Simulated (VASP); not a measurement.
# CoSn (P6/mmm) in VASP: single point with PBE

Aim: the single point of CoSn with PBE.

Everything below comes from runs of VASP 6.6.1. Logs are shortened: lines on timing, memory, paths and dates and some standing lists are left out, and cuts for length are marked.

## Step 1: The cell of the first run

The structure is hexagonal, space group P6/mmm (No. 191). The conventional cell has a = 5.295 Å, b = 5.295 Å, c = 4.233 Å, α = 90.00°, β = 90.00°, γ = 120.00°. Within 3.4 Å of Co (site symmetry mmm) lie 6 Sn at 2.61 to 2.65 Å and 4 Co at 2.65 Å. Sn (site symmetry -6m2) has 6 Co at 2.61 Å and 3 Sn at 3.06 Å within 3.4 Å. Sn (site symmetry 6/mmm) has 6 Co at 2.65 Å within 3.5 Å.

## Step 2: Single point, PBE

Input file INCAR:

```
SYSTEM = CoSn
ALGO = Fast ; EDIFF = 1E-7
ENCUT = 520 ; GGA = PE
ISIF = 2 ; ISMEAR = 0
LASPH = .True. ; LCHARG = .False.
LREAL = .False. ; LWAVE = .False.
NBANDS = 44 ; NELM = 80
PREC = Accurate ; SIGMA = 0.1
```

Input file KPOINTS:

```
k-points
0
Gamma
  12 12 10
  0 0 0
```

Input file POSCAR:

```
CoSn
1.0
    5.2951993327      0.0000000000      0.0000000000
   -2.6475996664      4.5857771403      0.0000000000
    0.0000000000      0.0000000000      4.2327295599
Co Sn
3 3
Direct
    0.0000000000      0.5000000000      0.0000000000
    0.5000000000      0.5000000000      0.0000000000
    0.5000000000      0.0000000000      0.0000000000
    0.6666666667      0.3333333333      0.5000000000
    0.3333333333      0.6666666667      0.5000000000
    0.0000000000      0.0000000000      0.0000000000
```

Potentials or basis: VASP PAW PBE potentials, release 64 (Co, Sn_d).

On the command line:

```
> cat potpaw_PBE.64/Co/POTCAR potpaw_PBE.64/Sn_d/POTCAR > POTCAR
> mpirun -np 1 vasp_std > vasp.out
```

OUTCAR:

```text
SYSTEM = CoSn
   EDIFF = 1E-7
   ENCUT = 520
   GGA = PE
   ISIF = 2
   ISMEAR = 0
   LASPH = .True.
   LREAL = .False.
   NELM = 80
   PREC = Accurate

 ion  position               nearest neighbor table
   1  0.000  0.500  0.000-   4 2.61   5 2.61   4 2.61   5 2.61   2 2.65   2 2.65   3 2.65   3 2.65
                             6 2.65   6 2.65
   2  0.500  0.500  0.000-   4 2.61   5 2.61   4 2.61   5 2.61   1 2.65   1 2.65   6 2.65   6 2.65
                             3 2.65   3 2.65
   3  0.500  0.000  0.000-   4 2.61   5 2.61   4 2.61   5 2.61   6 2.65   6 2.65   1 2.65   1 2.65
                             2 2.65   2 2.65
   4  0.667  0.333  0.500-   1 2.61   1 2.61   3 2.61   3 2.61   2 2.61   2 2.61   5 3.06   5 3.06
                             5 3.06   6 3.72   6 3.72   6 3.72   6 3.72   6 3.72   6 3.72
   5  0.333  0.667  0.500-   1 2.61   1 2.61   3 2.61   3 2.61   2 2.61   2 2.61   4 3.06   4 3.06
                             4 3.06   6 3.72   6 3.72   6 3.72   6 3.72   6 3.72   6 3.72
   6  0.000  0.000  0.000-   3 2.65   3 2.65   2 2.65   2 2.65   1 2.65   1 2.65   5 3.72   4 3.72
                             5 3.72   4 3.72   4 3.72   5 3.72   5 3.72   4 3.72   5 3.72   5 3.72

  LATTYP: Found a hexagonal cell.
 ALAT       =     5.2951993327
 C/A-ratio  =     0.7993522612

  Lattice vectors:

 A1 = (   5.2951993327,   0.0000000000,   0.0000000000)
 A2 = (  -2.6475996664,   4.5857771403,   0.0000000000)
 A3 = (   0.0000000000,   0.0000000000,   4.2327295599)

Analysis of symmetry for initial positions (statically):
=====================================================================
 Subroutine PRICEL returns:
 Original cell was already a primitive cell.

 Routine SETGRP: Setting up the symmetry group for a
 hexagonal supercell.

 Subroutine GETGRP returns: Found 24 space group operations
 (whereof 24 operations were pure point group operations)
 out of a pool of 24 trial point group operations.

The static configuration has the point symmetry D_6h.

Analysis of symmetry for dynamics (positions and initial velocities):
=====================================================================
 Subroutine PRICEL returns:
 Original cell was already a primitive cell.

 Routine SETGRP: Setting up the symmetry group for a
 hexagonal supercell.

 Subroutine GETGRP returns: Found 24 space group operations
 (whereof 24 operations were pure point group operations)
 out of a pool of 24 trial point group operations.

The dynamic configuration has the point symmetry D_6h.

 Subroutine INISYM returns: Found 24 space group operations
 (whereof 24 operations are pure point group operations),
 and found     1 'primitive' translations

----------------------------------------------------------------------------------------

                                     Primitive cell

  volume of cell :     102.7817

  direct lattice vectors                    reciprocal lattice vectors
     5.295199333  0.000000000  0.000000000     0.188850303  0.109032773  0.000000000
    -2.647599666  4.585777140  0.000000000     0.000000000  0.218065547  0.000000000
     0.000000000  0.000000000  4.232729560     0.000000000  0.000000000  0.236254168

  length of vectors
     5.295199333  5.295199333  4.232729560     0.218065547  0.218065547  0.236254168

  position of ions in fractional coordinates (direct lattice)
     1.000000000  0.500000000  0.000000000
     0.500000000  0.500000000  0.000000000
     0.500000000  0.000000000  0.000000000
     0.666666667  0.333333333  0.500000000
     0.333333333  0.666666667  0.500000000
     0.000000000  0.000000000  0.000000000

  ion indices of the primitive-cell ions
   primitive index   ion index
                 1           1
                 2           2
                 3           3
                 4           4
                 5           5
                 6           6

----------------------------------------------------------------------------------------

 KPOINTS: k-points

Automatic generation of k-mesh.
 Grid dimensions read from file:
 generate k-points for:   12   12   10

 Generating k-lattice:

  Cartesian coordinates                     Fractional coordinates (reciprocal lattice)
     0.015737525  0.009086064  0.000000000     0.083333333  0.000000000  0.000000000
     0.000000000  0.018172129  0.000000000     0.000000000  0.083333333  0.000000000
     0.000000000  0.000000000  0.023625417     0.000000000  0.000000000  0.100000000

  Length of vectors
     0.018172129  0.018172129  0.023625417

  Shift w.r.t. Gamma in fractional coordinates (k-lattice)
     0.000000000  0.000000000  0.000000000

 Subroutine IBZKPT returns following result:
 ===========================================

 Found    114 irreducible k-points:

 Following reciprocal coordinates:
            Coordinates               Weight
  0.000000  0.000000  0.000000      1.000000
  0.083333  0.000000  0.000000      6.000000
  0.166667  0.000000  0.000000      6.000000
  0.250000  0.000000  0.000000      6.000000
  0.333333  0.000000  0.000000      6.000000
  0.416667  0.000000  0.000000      6.000000
[... 16 lines left out ...]
  0.250000  0.000000  0.100000     12.000000
  0.333333  0.000000  0.100000     12.000000
 [... further k-points ...]
   k-points           NKPTS =    114   k-points in BZ     NKDIM =    114   number of bands    NBANDS=     44
   number of dos      NEDOS =    301   number of ions     NIONS =      6
   total plane-waves  NPLWV =  51200
   dimension x,y,z NGX =    40 NGY =   40 NGZ =   32
   dimension x,y,z NGXF=    80 NGYF=   80 NGZF=   64
   ions per type =               3   3
   NGX,Y,Z   is equivalent  to a cutoff of  12.56, 12.56, 12.57 a.u.
   NGXF,Y,Z  is equivalent  to a cutoff of  25.12, 25.12, 25.14 a.u.
 SYSTEM =  CoSn
   PREC   = accura    normal or accurate (medium, high low for compatibility)
   ISTART =      0    job   : 0-new  1-cont  2-samecut
   ICHARG =      2    charge: 1-file 2-atom 10-const
   ISPIN  =      1    spin polarized calculation?
   LNONCOLLINEAR =      F non collinear calculations
   LSORBIT =      F    spin-orbit coupling
   LASPH  =      T    aspherical Exc in radial PAW
   ENCUT  =  520.0 eV  38.22 Ry    6.18 a.u.   9.85  9.85  7.87*2*pi/ulx,y,z
   NELM   =     80;   NELMIN=  2; NELMDL= -5     # of ELM steps
   EDIFF  = 0.1E-06   stopping-criterion for ELM
   LREAL  =      F    real-space projection
   EDIFFG = 0.1E-05   stopping-criterion for IOM
   NSW    =      0    number of steps for IOM
   IBRION =     -1    ionic relax: 0-MD 1-quasi-New 2-CG
   NFREE  =      0    steps in history (QN), initial steepest desc. (CG)
   ISIF   =      2    stress and relaxation
   ISYM   =      2    0-nonsym 1-usesym 2-fastsym
   POTIM  = 0.5000    time-step for ionic-motion
   TEBEG  =    0.0;   TEEND  =   0.0 temperature during run
   PSTRESS=    0.0 pullay stress
   NELECT =      69.0000    total number of electrons
   NUPDOWN=      -1.0000    fix difference up-down
   EMIN   =  10.00;   EMAX   =-10.00  energy-range for DOS
   EFERMI =   0.00;   METHOD = LEGACY
   ISMEAR =     0;   SIGMA  =   0.10  broadening in eV -4-tet -1-fermi 0-gaus
   EFERMI_NEDOS =   21; number of points for ismear=-14 and -15
   IALGO  =     68    algorithm
   IMIX   =      4    mixing-type and parameters
     AMIX     =   0.40;   BMIX     =  1.00
     AMIX_MAG =   1.60;   BMIX_MAG =  1.00
  volume/ion in A,a.u.               =      17.13       115.60
  Fermi-wavevector in a.u.,A,eV,Ry     =   1.433461  2.708849 27.957400  2.054811
  Thomas-Fermi vector in A             =   2.552977
   LORBIT       =      0    0 simple, 1 ext, 2 COOP (PROOUT), +10 PAW based schemes
   GGA     = PE    functional components
   LHFCALC =     F    Hartree Fock is set to
   AEXX    =    0.0000 exact exchange contribution
   IVDW    =     0    specifies the selected vdW correction
   LEPSILON=     F    determine dielectric tensor
   LRPA    =     F    only Hartree local field effects (RPA)
 non-spin polarized calculation
 RMM-DIIS sequential band-by-band and
 Gauss-broadening in eV      SIGMA  =   0.10
  energy-cutoff  :      520.00
  volume of cell :      102.78
 maximum number of plane-waves:      2790
 NGX is ok and might be reduce to    40
   NGX = 19   NGY = 19   NGZ = 15

 number of electron      69.0000015 magnetization

 Free energy of the ion-electron system (eV)
  ---------------------------------------------------
  ext. energy  EPLUGINS =         0.00000000
  ---------------------------------------------------
  free energy    TOTEN  =       -33.25592274 eV

  energy without entropy =      -33.24457352  energy(sigma->0) =      -33.25024813

 E-fermi :   9.7595     XC(G=0): -11.7041

 val. band max:        9.7578518909   @ k =   0.2500   0.0833   0.3000
 cond. band min:       9.7751643424   @ k =   0.0000   0.0000   0.4000
 fundamental gap:      0.0173124515
 Fermi energy:         9.7594706518

 k-point     1 :       0.0000    0.0000    0.0000
  band No.  band energies     occupation
      1     -11.7567      2.00000
      2     -11.6447      2.00000
      3     -11.6447      2.00000
      4     -11.6244      2.00000
      5     -11.6244      2.00000
      6     -11.5219      2.00000
[... 36 lines left out ...]
     43      15.6166      0.00000
     44      16.2986      0.00000

 k-point     2 :       0.0833    0.0000    0.0000
  band No.  band energies     occupation
      1     -11.7562      2.00000
      2     -11.6453      2.00000
      3     -11.6448      2.00000
      4     -11.6302      2.00000
      5     -11.6275      2.00000
      6     -11.5331      2.00000
[... 36 lines left out ...]
     43      15.4865      0.00000
     44      15.5215      0.00000

 k-point     3 :       0.1667    0.0000    0.0000
  band No.  band energies     occupation
      1     -11.7548      2.00000
      2     -11.6468      2.00000
      3     -11.6445      2.00000
      4     -11.6438      2.00000
      5     -11.6361      2.00000
      6     -11.5437      2.00000
[... 976 lines left out ...]
     43      14.3016      0.00000
     44      16.0718      0.00000

 k-point    24 :       0.3333    0.0000    0.1000
  band No.  band energies     occupation
      1     -11.7499      2.00000
      2     -11.6748      2.00000
      3     -11.6606      2.00000
      4     -11.6472      2.00000
      5     -11.6399      2.00000
      6     -11.5501      2.00000
[... 36 lines left out ...]
     43      14.3674      0.00000
     44      15.8328      0.00000

 [... further k-points ...]

------------------------ aborting loop because EDIFF is reached ----------------------------------------

  FORCE on cell =-STRESS in cart. coord.  units (eV):
  Direction    XX          YY          ZZ          XY          YZ          ZX
  --------------------------------------------------------------------------------------
  -------------------------------------------------------------------------------------
  Total       -0.0206392     -0.0206392     -0.0872497      0.0000000      0.0000000     -0.0000000
  in kB       -0.3217267     -0.3217267     -1.3600615      0.0000000      0.0000000     -0.0000000
  external PRESSURE =      -0.6678383 kB  Pullay stress =       0.0000000 kB

 VOLUME and BASIS-vectors are now :
 -----------------------------------------------------------------------------
  energy-cutoff  :      520.00
  volume of cell :      102.78
      direct lattice vectors                 reciprocal lattice vectors
     5.295199333  0.000000000  0.000000000     0.188850303  0.109032773  0.000000000
    -2.647599666  4.585777140  0.000000000     0.000000000  0.218065547  0.000000000
     0.000000000  0.000000000  4.232729560     0.000000000  0.000000000  0.236254168

 POSITION                                       TOTAL-FORCE (eV/Angst)
 -----------------------------------------------------------------------------------
     -1.32380      2.29289      0.00000         0.000000      0.000000      0.000000
      1.32380      2.29289      0.00000         0.000000      0.000000      0.000000
      2.64760      0.00000      0.00000         0.000000      0.000000      0.000000
      2.64760      1.52859      2.11636         0.000000     -0.000000     -0.000000
     -0.00000      3.05718      2.11636        -0.000000      0.000000      0.000000
      0.00000      0.00000      0.00000         0.000000      0.000000      0.000000
 -----------------------------------------------------------------------------------
    total drift:                               -0.000000      0.000000     -0.000000

  FREE ENERGIE OF THE ION-ELECTRON SYSTEM (eV)
  ---------------------------------------------------
  free  energy   TOTEN  =       -33.2559227386 eV

  energy  without entropy=      -33.2445735181  energy(sigma->0) =      -33.25024813
```

Run time: 4.4 min. Hardware: 1 thread of Intel Xeon 6975P-C (Granite Rapids), shared host; peak memory 0.51 GiB.

What came out:

* Free energy: -33.2559 eV
* Pressure: -0.1 GPa
* Band gap on the k mesh: zero (an odd number of electrons rules out a gap without spin polarisation)

Stress tensor (GPa, compression positive):
```
-0.03  0.00  0.00
 0.00 -0.03  0.00
 0.00  0.00 -0.14
```

Caveat: spin-orbit coupling is left out, which moves the levels of the heavy elements; the run has no spin polarisation. Spin polarisation is off, so any magnetic state and its effect on volume and gap are missing.
